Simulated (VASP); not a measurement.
# CoPtO2: single point with PBE

The system is CoPtO2.

```xyz
4
Lattice="1.4387 0.8306 5.9907 -1.4387 0.8306 5.9907 0.0000 -1.6612 5.9907" Properties=species:S:1:pos:R:3 pbc="T T T"
Co    0.0000    0.0000    8.9861
Pt    0.0000    0.0000    0.0000
O     0.0000    0.0000   15.9500
O     0.0000    0.0000    2.0221
```

```json
{
 "Program": "VASP 6.6.1",
 "Task": "single point",
 "Functional": "PBE",
 "Potentials or basis": "VASP PAW PBE potentials, release 64 (Co, Pt, O)",
 "Cutoff": "600 eV",
 "k mesh": "14 × 14 × 14",
 "Occupations": "gaussian, width 0.05 eV",
 "Spin": "no spin polarisation"
}
```

The pressure is -4.4 GPa, the largest force is 0.018 eV/Å and the band gap on the k mesh is zero (an odd number of electrons rules out a gap without spin polarisation).

Forces on the atoms (eV/Å):
```
Co   0.000  0.000  0.000
Pt   0.000  0.000  0.000
O    0.000  0.000  0.018
O    0.000  0.000 -0.018
```

Stress tensor (GPa, compression positive):
```
-4.49  0.00  0.00
 0.00 -4.49  0.00
 0.00  0.00 -4.19
```

Levels at points of the mesh, in eV from the Fermi level:
```tsv
k point	band 12	band 13	band 14	band 15	band 16	band 17	band 18	band 19	band 20	band 21
(0.00, 0.00, 0.00)	-1.93	-1.93	-1.64	-1.64	-1.48	1.69	1.69	2.48	5.42	8.59
(0.50, 0.00, 0.00)	-1.50	-1.28	-1.06	-0.18	0.84	1.07	1.17	2.41	6.61	9.74
(0.50, 0.50, 0.00)	-1.79	-1.27	-1.10	-0.18	-0.01	1.57	1.93	2.42	7.23	8.88
(0.50, 0.50, 0.50)	-1.82	-1.82	-0.90	-0.84	-0.84	1.29	1.29	3.73	4.34	8.53
```

Wall time 36 min on 1 thread of Intel Xeon 8259CL, with other jobs on the host, peak memory 0.64 GiB.

Caveat: the cell stands under tension; spin-orbit coupling is left out, which moves the levels of the heavy elements; an odd number of electrons without spin polarisation forces a metal; a magnetic or distorted state may lie lower; the run has no spin polarisation; semilocal functionals often make such compounds metallic where correlation or magnetic order opens a gap, which also shifts bond lengths. Spin polarisation is off, so any magnetic state and its effect on volume and gap are missing.
